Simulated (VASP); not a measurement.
Here is a VASP 6.6.1 calculation.

Contents of INCAR:

```
ALGO = Normal
EDIFF = 1E-6
ENCUT = 600
GGA = PE
GGA_COMPAT = F
ISIF = 2
ISMEAR = 0
LASPH = T
LCHARG = F
LMAXMIX = 6
LREAL = F
LWAVE = F
NBANDS = 27
NELM = 200
PREC = Accurate
SIGMA = 0.15
```

Contents of KPOINTS:

```
k-points
0
Gamma
  4 4 3
```

POSCAR

```
Tb2GeO
1.0
    3.8971988767     -2.2451372796     -0.0306618638
    3.8971988767      2.2451372796     -0.0306618638
   -2.3485164268      0.0000000000      6.9677158037
Tb Ge O
2 1 1
Direct
    0.3982393140      0.3982393140      0.2076531406
    0.6017606860      0.6017606860      0.7923468594
    0.0000000000      0.0000000000      0.0000000000
    0.5000000000      0.5000000000      0.5000000000
```

Potentials or basis: VASP PAW PBE potentials, release 64 (Tb_3, Ge_d, O), 4f in core.

Launch:

```sh
$ cat potpaw_PBE.64/Tb_3/POTCAR potpaw_PBE.64/Ge_d/POTCAR potpaw_PBE.64/O/POTCAR > POTCAR
$ mpirun -np 1 vasp_std > vasp.out
```

**Question.** Predict the pressure.

**Answer.** 0.4 GPa.

**Question.** What does it give for the largest force?

**Answer.** 0.201 eV/Å.

Stress tensor (GPa, compression positive):
```
 0.00  0.00 -0.02
 0.00 -0.01  0.00
-0.02  0.00  1.07
```

Caveat: spin-orbit coupling is left out, which moves the levels of the heavy elements; an odd mesh through Γ misses points on the zone boundary, where band edges can lie; the 4f electrons are frozen in the core, so they carry no moment and show no levels. Spin polarisation is off, so any magnetic state and its effect on volume and gap are missing.

Timing: the PBE single point behind this (4 atoms in its input) needed 53 s of wall time on one MPI rank of AMD EPYC 9R45 (Zen 5). The host was shared with other jobs, which can slow a run.
